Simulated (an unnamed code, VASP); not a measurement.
**Pb: VASP beside the unnamed code**

```xyz
1
Lattice="0.0000 2.4375 2.4375 2.4375 0.0000 2.4375 2.4375 2.4375 0.0000" Properties=species:S:1:pos:R:3 pbc="T T T"
Pb    0.0000    0.0000    0.0000
```

Alike in both runs: task single point; functional LDA; k mesh 11 × 11 × 11; occupations gaussian, width 0.01 eV; no spin polarisation.

```csv
,VASP,unnamed code
version,VASP 6.6.1,unnamed code
potentials or method,"VASP PAW LDA potentials, release 64 (Pb_d), cutoff 520 eV","plane waves (420 eV) with PAW, scalar-relativistic"
valence electrons in the cell,14,14
```

|  | VASP | unnamed code | unnamed code less VASP |
| --- | --- | --- | --- |
| pressure (GPa) | 0.1 | 0.1 | -0.03 |

LDA's correlation is that of Perdew and Zunger in VASP and of Perdew and Wang (1992) in the unnamed code.

Neither program's run includes spin-orbit coupling.

How long it took:

- unnamed code: 1 s of wall time on 2 threads of an Arm Neoverse N1, started by `dft run input.yaml --threads 2 --pin off --max-ram 5120MiB --backend cpu --events-out ev --progress --plain --runs-dir out`.

Each run was timed once on a shared host, so it is rough. A time includes anything else that the run computed. The unnamed code was a development build. These times show the scale of the cost.
